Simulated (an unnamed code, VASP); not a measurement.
**One calculation of BN, two programs**

```xyz
2
Lattice="0.0000 1.7838 1.8729 1.7838 0.0000 1.8729 1.7838 1.7838 0.0000" Properties=species:S:1:pos:R:3 pbc="T T T"
B     0.0000    0.0000    0.0000
N     2.6756    2.6756    2.8094
```

Alike in both runs: task single point; functional r2SCAN; k mesh 12 × 12 × 12; occupations gaussian, width 0.05 eV; no spin polarisation.

|  | VASP | unnamed code |
| --- | --- | --- |
| version | VASP 6.6.1 | unnamed code |
| potentials or method | VASP PAW PBE potentials, release 64 (B_h, N_h) | scalar-relativistic, plane waves, PAW |
| plane-wave cutoff (eV) | 1460 | 500 |
| valence electrons in the cell | 8 | 8 |

The unnamed code gave:

| Quantity | Value |
| --- | --- |
| gap on the k mesh at the Fermi level (eV) | 4.54 |
| least direct gap on the mesh (eV) | 9.25 |
| pressure (GPa) | -5.2 |
| traceless stress, the component that is largest in VASP (GPa) | -22.25 |

What did VASP give for the same quantities?

gap on the k mesh at the Fermi level (eV): 4.53; least direct gap on the mesh (eV): 9.23; pressure (GPa): -5.6; traceless stress, the component that is largest in VASP (GPa): -22.29.

VASP's potentials were made for PBE, not for r2SCAN. The functional is the same, so the differences come from potentials, cutoffs and numerics.

Cost of the runs:

- unnamed code: 7.3 s of wall time on 1 thread of an Intel Xeon at 2.5 GHz (Skylake/Cascade Lake), started by `dft run input.yaml --threads 1 --pin off --max-ram 2560MiB --backend cpu --events-out ev --progress --plain --runs-dir out`.

Each run was timed once on a shared host, so it is rough. A run may also have computed things that aren't shown. The unnamed code was a development build. These times show the scale of the cost.
